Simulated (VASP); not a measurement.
# SnO2 (Pm) in VASP: a series of runs

The runs below take SnO2 through single point, with PBE.

All numbers are computed with VASP 6.6.1; they aren't measurements. Logs are shortened: lines on timing, memory, paths and dates and some standing lists are left out, and cuts for length are marked.

### Step 1. The cell of the first run

It takes space group Pm (No. 6, monoclinic). Conventional cell: a = 4.828 Å, b = 3.238 Å, c = 10.655 Å, α = 90.00°, β = 90.00°, γ = 90.00°. Sn (site symmetry m) has 6 O at 2.09 Å within 2.8 Å. Within 2.8 Å of Sn (site symmetry m) lie 6 O at 2.09 Å. Sn (site symmetry m) has 6 O at 2.09 to 2.89 Å within 2.9 Å. Sn (site symmetry m) has 6 O at 2.09 Å within 2.8 Å. Within 2.8 Å of O (site symmetry m) lie 3 Sn at 2.09 Å. O (site symmetry m) has 3 Sn at 2.09 Å and 1 O at 2.64 Å within 2.8 Å. Within 2.8 Å of O (site symmetry m) lie 3 Sn at 2.09 Å and 1 O at 2.64 Å. O (site symmetry m) has 3 Sn at 2.09 Å and 1 O at 2.64 Å within 2.8 Å.

### Step 2. Single point, PBE

INCAR

```
SYSTEM = SnO2
ALGO     = Normal         ! electronic algorithm
EDIFF    = 1E-6           ! SCF threshold, eV
ENCUT    = 600            ! plane-wave cutoff, eV
GGA      = PE             ! functional
GGA_COMPAT= .False.      
ISIF     = 2              ! what is computed and relaxed
ISMEAR   = 1              ! smearing method
LASPH    = .True.         ! aspherical terms in the spheres
LCHARG   = .False.        ! write CHGCAR
LREAL    = .False.        ! projectors in reciprocal space
LWAVE    = .False.        ! write WAVECAR
NBANDS   = 64             ! bands
NELM     = 120            ! most SCF steps
PREC     = Accurate       ! precision mode
SIGMA    = 0.05           ! smearing width, eV
```

KPOINTS

```
k-points
0
Gamma
  6 8 3
  0 0 0
```

POSCAR

```
SnO2
1.0
    0.0000000000     -4.8277049970      0.0000000000
    0.0000000000      0.0000000000     -3.2379909379
   10.6554099939      0.0000000000      0.0000000000
Sn O
4 8
Direct
    1.0000000000      0.0000000000      0.6358008210
    1.0000000000      0.0000000000      0.1827253411
    0.5000000000      0.5000000000      0.8623385610
    0.5000000000      0.5000000000      0.4092630810
    0.6933949136      0.0000000000      0.7747160677
    0.6933949136      0.0000000000      0.3216405877
    0.1933949136      0.5000000000      0.7234233143
    0.1933949136      0.5000000000      0.2703478344
    0.3066050864      0.0000000000      0.0438100944
    0.3066050864      0.0000000000      0.4968855743
    0.8066050864      0.5000000000      0.0951028478
    0.8066050864      0.5000000000      0.5481783277
```

Potentials or basis: VASP PAW PBE potentials, release 64 (Sn_d, O).

Launch:

```
$ cat potpaw_PBE.64/Sn_d/POTCAR potpaw_PBE.64/O/POTCAR > POTCAR
$ mpirun -np 1 vasp_std > vasp.out
```

OUTCAR:

```text
SYSTEM = SnO2
   EDIFF = 1E-6
   ENCUT = 600
   GGA = PE
   ISIF = 2
   ISMEAR = 1
   LASPH = .True.
   LREAL = .False.
   NELM = 120
   PREC = Accurate

 ion  position               nearest neighbor table
   1  0.000  0.000  0.636-  12 2.09  12 2.09   7 2.09   7 2.09  10 2.09   5 2.09
   2  0.000  0.000  0.183-   8 2.09   8 2.09  11 2.09  11 2.09   6 2.09   9 2.09
   3  0.500  0.500  0.862-   5 2.09   5 2.09   7 2.09   9 2.69   9 2.69
   4  0.500  0.500  0.409-   6 2.09   6 2.09  10 2.09  10 2.09   8 2.09  12 2.09
   5  0.693  0.000  0.775-   3 2.09   3 2.09   1 2.09
   6  0.693  0.000  0.322-   4 2.09   4 2.09   2 2.09
   7  0.193  0.500  0.723-   1 2.09   1 2.09   3 2.09
   8  0.193  0.500  0.270-   2 2.09   2 2.09   4 2.09
   9  0.307  0.000  0.044-   2 2.09   3 2.69   3 2.69
  10  0.307  0.000  0.497-   4 2.09   4 2.09   1 2.09
  11  0.807  0.500  0.095-   2 2.09   2 2.09
  12  0.807  0.500  0.548-   1 2.09   1 2.09   4 2.09

  LATTYP: Found a simple orthorhombic cell.
 ALAT       =     3.2379909379
 B/A-ratio  =     1.4909569204
 C/A-ratio  =     3.2907473178

  Lattice vectors:

 A1 = (   0.0000000000,   0.0000000000,   3.2379909379)
 A2 = (   0.0000000000,  -4.8277049970,   0.0000000000)
 A3 = (  10.6554099939,   0.0000000000,   0.0000000000)

Analysis of symmetry for initial positions (statically):
=====================================================================
 Subroutine PRICEL returns:
 Original cell was already a primitive cell.

 Routine SETGRP: Setting up the symmetry group for a
 simple orthorhombic supercell.

 Subroutine GETGRP returns: Found  2 space group operations
 (whereof  2 operations were pure point group operations)
 out of a pool of  8 trial point group operations.

The static configuration has the point symmetry C_1h.

Analysis of symmetry for dynamics (positions and initial velocities):
=====================================================================
 Subroutine PRICEL returns:
 Original cell was already a primitive cell.

 Routine SETGRP: Setting up the symmetry group for a
 simple orthorhombic supercell.

 Subroutine GETGRP returns: Found  2 space group operations
 (whereof  2 operations were pure point group operations)
 out of a pool of  8 trial point group operations.

The dynamic configuration has the point symmetry C_1h.

 Subroutine INISYM returns: Found  2 space group operations
 (whereof  2 operations are pure point group operations),
 and found     1 'primitive' translations

----------------------------------------------------------------------------------------

                                     Primitive cell

  volume of cell :     166.5661

  direct lattice vectors                    reciprocal lattice vectors
     0.000000000 -4.827704997  0.000000000     0.000000000 -0.207137760  0.000000000
     0.000000000  0.000000000 -3.237990938     0.000000000  0.000000000 -0.308833477
    10.655409994  0.000000000  0.000000000     0.093849040  0.000000000  0.000000000

  length of vectors
     4.827704997  3.237990938 10.655409994     0.207137760  0.308833477  0.093849040

  position of ions in fractional coordinates (direct lattice)
     0.000000000  0.000000000  0.635800821
     0.000000000  0.000000000  0.182725341
     0.500000000  0.500000000  0.862338561
     0.500000000  0.500000000  0.409263081
     0.693394914  0.000000000  0.774716068
     0.693394914  0.000000000  0.321640588
     0.193394914  0.500000000  0.723423314
     0.193394914  0.500000000  0.270347834
     0.306605086  0.000000000  0.043810094
     0.306605086  0.000000000  0.496885574
     0.806605086  0.500000000  0.095102848
     0.806605086  0.500000000  0.548178328

  ion indices of the primitive-cell ions
   primitive index   ion index
                 1           1
                 2           2
                 3           3
                 4           4
                 5           5
                 6           6
                 7           7
                 8           8
                 9           9
                10          10
                11          11
                12          12

----------------------------------------------------------------------------------------

 KPOINTS: k-points

Automatic generation of k-mesh.
 Grid dimensions read from file:
 generate k-points for:    6    8    3

 Generating k-lattice:

  Cartesian coordinates                     Fractional coordinates (reciprocal lattice)
     0.000000000 -0.034522960  0.000000000     0.166666667  0.000000000  0.000000000
     0.000000000  0.000000000 -0.038604185     0.000000000  0.125000000  0.000000000
     0.031283013  0.000000000  0.000000000     0.000000000  0.000000000  0.333333333

  Length of vectors
     0.034522960  0.038604185  0.031283013

  Shift w.r.t. Gamma in fractional coordinates (k-lattice)
     0.000000000  0.000000000  0.000000000

 Subroutine IBZKPT returns following result:
 ===========================================

 Found     50 irreducible k-points:

 Following reciprocal coordinates:
            Coordinates               Weight
  0.000000  0.000000  0.000000      1.000000
  0.166667  0.000000  0.000000      2.000000
  0.333333  0.000000  0.000000      2.000000
  0.500000  0.000000  0.000000      1.000000
  0.000000  0.125000  0.000000      2.000000
  0.166667  0.125000  0.000000      4.000000
[... 16 lines left out ...]
  0.166667  0.000000 -0.333333      2.000000
  0.333333  0.000000  0.333333      2.000000
 [... further k-points ...]
   k-points           NKPTS =     50   k-points in BZ     NKDIM =     50   number of bands    NBANDS=     64
   number of dos      NEDOS =    301   number of ions     NIONS =     12
   total plane-waves  NPLWV = 100800
   dimension x,y,z NGX =    40 NGY =   28 NGZ =   90
   dimension x,y,z NGXF=    80 NGYF=   56 NGZF=  180
   ions per type =               4   8
   NGX,Y,Z   is equivalent  to a cutoff of  13.77, 14.38, 14.04 a.u.
   NGXF,Y,Z  is equivalent  to a cutoff of  27.55, 28.75, 28.08 a.u.
 SYSTEM =  SnO2
   PREC   = accura    normal or accurate (medium, high low for compatibility)
   ISTART =      0    job   : 0-new  1-cont  2-samecut
   ICHARG =      2    charge: 1-file 2-atom 10-const
   ISPIN  =      1    spin polarized calculation?
   LNONCOLLINEAR =      F non collinear calculations
   LSORBIT =      F    spin-orbit coupling
   LASPH  =      T    aspherical Exc in radial PAW
   ENCUT  =  600.0 eV  44.10 Ry    6.64 a.u.   9.64  6.47 21.28*2*pi/ulx,y,z
   NELM   =    120;   NELMIN=  2; NELMDL= -5     # of ELM steps
   EDIFF  = 0.1E-05   stopping-criterion for ELM
   LREAL  =      F    real-space projection
   EDIFFG = 0.1E-04   stopping-criterion for IOM
   NSW    =      0    number of steps for IOM
   IBRION =     -1    ionic relax: 0-MD 1-quasi-New 2-CG
   NFREE  =      0    steps in history (QN), initial steepest desc. (CG)
   ISIF   =      2    stress and relaxation
   ISYM   =      2    0-nonsym 1-usesym 2-fastsym
   POTIM  = 0.5000    time-step for ionic-motion
   TEBEG  =    0.0;   TEEND  =   0.0 temperature during run
   PSTRESS=    0.0 pullay stress
   NELECT =     104.0000    total number of electrons
   NUPDOWN=      -1.0000    fix difference up-down
   EMIN   =  10.00;   EMAX   =-10.00  energy-range for DOS
   EFERMI =   0.00;   METHOD = LEGACY
   ISMEAR =     1;   SIGMA  =   0.05  broadening in eV -4-tet -1-fermi 0-gaus
   EFERMI_NEDOS =   21; number of points for ismear=-14 and -15
   IALGO  =     38    algorithm
   IMIX   =      4    mixing-type and parameters
     AMIX     =   0.40;   BMIX     =  1.00
     AMIX_MAG =   1.60;   BMIX_MAG =  1.00
  volume/ion in A,a.u.               =      13.88        93.67
  Fermi-wavevector in a.u.,A,eV,Ry     =   1.399234  2.644169 26.638256  1.957857
  Thomas-Fermi vector in A             =   2.522314
   LORBIT       =      0    0 simple, 1 ext, 2 COOP (PROOUT), +10 PAW based schemes
   GGA     = PE    functional components
   LHFCALC =     F    Hartree Fock is set to
   AEXX    =    0.0000 exact exchange contribution
   IVDW    =     0    specifies the selected vdW correction
   LEPSILON=     F    determine dielectric tensor
   LRPA    =     F    only Hartree local field effects (RPA)
 non-spin polarized calculation
 Methfessel and Paxton  Order N= 1 SIGMA  =   0.05
  energy-cutoff  :      600.00
  volume of cell :      166.57
 maximum number of plane-waves:      5589
 NGX is ok and might be reduce to    40

 number of electron     103.9999999 magnetization

 Free energy of the ion-electron system (eV)
  ---------------------------------------------------
  ext. energy  EPLUGINS =         0.00000000
  ---------------------------------------------------
  free energy    TOTEN  =       -70.86668311 eV

  energy without entropy =      -70.86654840  energy(sigma->0) =      -70.86663821

 E-fermi :   5.2380     XC(G=0): -10.4254

 val. band max:        5.2185194636   @ k =   0.1667   0.1250   0.3333
 cond. band min:       5.2528781521   @ k =   0.1667   0.0000  -0.3333
 fundamental gap:      0.0343586886
 Fermi energy:         5.2379801959

 k-point     1 :       0.0000    0.0000    0.0000
  band No.  band energies     occupation
      1     -17.1959      2.00000
      2     -16.8102      2.00000
      3     -16.5990      2.00000
      4     -16.5858      2.00000
      5     -16.5011      2.00000
      6     -16.4984      2.00000
[... 56 lines left out ...]
     63      13.4645      0.00000
     64      14.4919      0.00000

 k-point     2 :       0.1667    0.0000    0.0000
  band No.  band energies     occupation
      1     -17.1753      2.00000
      2     -16.8410      2.00000
      3     -16.5992      2.00000
      4     -16.5944      2.00000
      5     -16.5012      2.00000
      6     -16.4973      2.00000
[... 1530 lines left out ...]
     63      14.1765      0.00000
     64      14.5594      0.00000

 [... further k-points ...]

------------------------ aborting loop because EDIFF is reached ----------------------------------------

  FORCE on cell =-STRESS in cart. coord.  units (eV):
  Direction    XX          YY          ZZ          XY          YZ          ZX
  --------------------------------------------------------------------------------------
  -------------------------------------------------------------------------------------
  Total       -8.2789122      0.2498071      1.4147358     -1.4564018      0.0000000      0.0000000
  in kB      -79.6337815      2.4028622     13.6081602    -14.0089395      0.0000000      0.0000000
  external PRESSURE =     -21.2075864 kB  Pullay stress =       0.0000000 kB

 VOLUME and BASIS-vectors are now :
 -----------------------------------------------------------------------------
  energy-cutoff  :      600.00
  volume of cell :      166.57
      direct lattice vectors                 reciprocal lattice vectors
     0.000000000 -4.827704997  0.000000000     0.000000000 -0.207137760  0.000000000
     0.000000000  0.000000000 -3.237990938     0.000000000  0.000000000 -0.308833477
    10.655409994  0.000000000  0.000000000     0.093849040  0.000000000  0.000000000

 POSITION                                       TOTAL-FORCE (eV/Angst)
 -----------------------------------------------------------------------------------
      6.77472      0.00000      0.00000        -1.504163     -0.177249      0.000000
      1.94701      0.00000      0.00000        -1.212386      0.412467      0.000000
      9.18857     -2.41385     -1.61900         3.373452      0.771738      0.000000
      4.36087     -2.41385     -1.61900        -1.296714      0.110624      0.000000
      8.25492     -3.34751      0.00000         0.883067      0.315395      0.000000
      3.42721     -3.34751      0.00000         0.596788      0.175643      0.000000
      7.70837     -0.93365     -1.61900         0.766640     -0.151901      0.000000
      2.88067     -0.93365     -1.61900         0.715677     -0.353296      0.000000
      0.46681     -1.48020      0.00000        -2.883748     -1.204266      0.000000
      5.29452     -1.48020      0.00000         0.687355      0.257622      0.000000
      1.01336     -3.89405     -1.61900        -0.746139      0.003997      0.000000
      5.84106     -3.89405     -1.61900         0.620171     -0.160774      0.000000
 -----------------------------------------------------------------------------------
    total drift:                                0.000389      0.000055      0.000000

  FREE ENERGIE OF THE ION-ELECTRON SYSTEM (eV)
  ---------------------------------------------------
  free  energy   TOTEN  =       -70.8666831124 eV

  energy  without entropy=      -70.8665483970  energy(sigma->0) =      -70.86663821
```

Run time: 30 min. Hardware: 1 thread of Intel Xeon 8259CL, shared host; peak memory 0.61 GiB.

Results:

| Quantity | Value |
| --- | --- |
| Free energy | -70.8667 eV |
| Pressure | -2.1 GPa |
| Largest force | 3.461 eV/Å |
| Band gap on the k mesh | 0.03 eV (least direct gap 0.05 eV) |

Forces on the atoms (eV/Å):
```
Sn  -1.504 -0.177  0.000
Sn  -1.212  0.412  0.000
Sn   3.373  0.772  0.000
Sn  -1.297  0.111  0.000
O    0.883  0.315  0.000
O    0.597  0.176  0.000
O    0.767 -0.152  0.000
O    0.716 -0.353  0.000
O   -2.884 -1.204  0.000
O    0.687  0.258  0.000
O   -0.746  0.004  0.000
O    0.620 -0.161  0.000
```

Caveat: the stress differs along the axes, from -8 to 1 GPa; semilocal functionals underestimate gaps, and a narrow one can read as zero; spin-orbit coupling is left out, which moves the levels of the heavy elements; forces of over 1 eV/Å act on the atoms, so gaps and moduli don't describe the material at rest. A k mesh can miss the band edges.

### Step 3. Single point, PBE (the distance across one plane changed)

INCAR

```
SYSTEM = SnO2
PREC     = Accurate       ! precision mode
ENCUT    = 520            ! plane-wave cutoff, eV
EDIFF    = 1E-6           ! SCF threshold, eV
ISMEAR   = 0              ! smearing method
SIGMA    = 0.05           ! smearing width, eV
LREAL    = .FALSE.        ! projectors in reciprocal space
LASPH    = .TRUE.         ! aspherical terms in the spheres
NELM     = 80             ! most SCF steps
ALGO     = Normal         ! electronic algorithm
ISIF     = 2              ! what is computed and relaxed
LWAVE    = .FALSE.        ! write WAVECAR
LCHARG   = .FALSE.        ! write CHGCAR
GGA      = PE             ! functional
NBANDS   = 64             ! bands
```

KPOINTS

```
Automatic mesh
0
G
  6 8 3
  0 0 0
```

POSCAR

```
SnO2
1.0
    0.0000000000     -4.8277049970      0.0000000000
    0.0000000000      0.0000000000     -3.2379909379
   10.4054099939      0.0000000000      0.0000000000
Sn O
4 8
Direct
    1.0000000000      0.0000000000      0.6510765483
    1.0000000000      0.0000000000      0.1871154934
    0.5000000000      0.5000000000      0.8830570757
    0.5000000000      0.5000000000      0.4190960208
    0.6933949136      0.0000000000      0.7933293676
    0.6933949136      0.0000000000      0.3293683127
    0.1933949136      0.5000000000      0.7408042564
    0.1933949136      0.5000000000      0.2768432015
    0.3066050864      0.0000000000      0.0448626741
    0.3066050864      0.0000000000      0.5088237290
    0.8066050864      0.5000000000      0.0973877853
    0.8066050864      0.5000000000      0.5613488402
```

Potentials or basis: VASP PAW PBE potentials, release 64 (Sn_d, O).

Launch:

```
$ cat potpaw_PBE.64/Sn_d/POTCAR potpaw_PBE.64/O/POTCAR > POTCAR
$ mpirun -np 1 vasp_std > vasp.out
```

Wall time 9.9 min (1 thread of AMD EPYC 7R13, shared host); peak memory 0.48 GiB.

It converged, with:

```
Free energy            : -71.9819 eV
Pressure               : -3.2 GPa
Largest force          : 4.167 eV/Å
Band gap on the k mesh : 0.02 eV (least direct gap 0.04 eV)
```

Forces in eV/Å, atoms in the order of the input:
```
Sn  -1.341 -0.178  0.000
Sn  -1.213  0.398  0.000
Sn   4.079  0.852  0.000
Sn  -1.255  0.100  0.000
O    0.880  0.441  0.000
O    0.600  0.180  0.000
O    0.727 -0.206  0.000
O    0.639 -0.285  0.000
O   -3.447 -1.587  0.000
O    0.647  0.250  0.000
O   -0.924  0.214  0.000
O    0.609 -0.179  0.000
```

Stress tensor (GPa, compression positive):
```
-8.94 -1.20  0.00
-1.20 -0.50  0.00
 0.00  0.00 -0.08
```

Levels at points of the mesh, in eV from the valence-band top:
```tsv
k point	band 50	band 51	band 52	band 53	band 54	band 55
(0.00, 0.00, 0.00)	-0.95	-0.77	-0.58	0.08	2.01	2.67
(0.50, 0.00, 0.00)	-1.10	-0.75	-0.58	0.82	2.40	3.32
(0.00, 0.50, 0.00)	-1.10	-0.84	-0.76	1.61	3.91	4.49
(0.50, 0.50, 0.00)	-1.13	-0.48	-0.42	1.29	2.71	4.38
```

Caveat: the cell differs from its parent crystal (the distance across one plane changed); the stress differs along the axes, from -9 to -0 GPa; semilocal functionals underestimate gaps, and a narrow one can read as zero; spin-orbit coupling is left out, which moves the levels of the heavy elements; forces of over 1 eV/Å act on the atoms, so gaps and moduli don't describe the material at rest. A k mesh can miss the band edges.
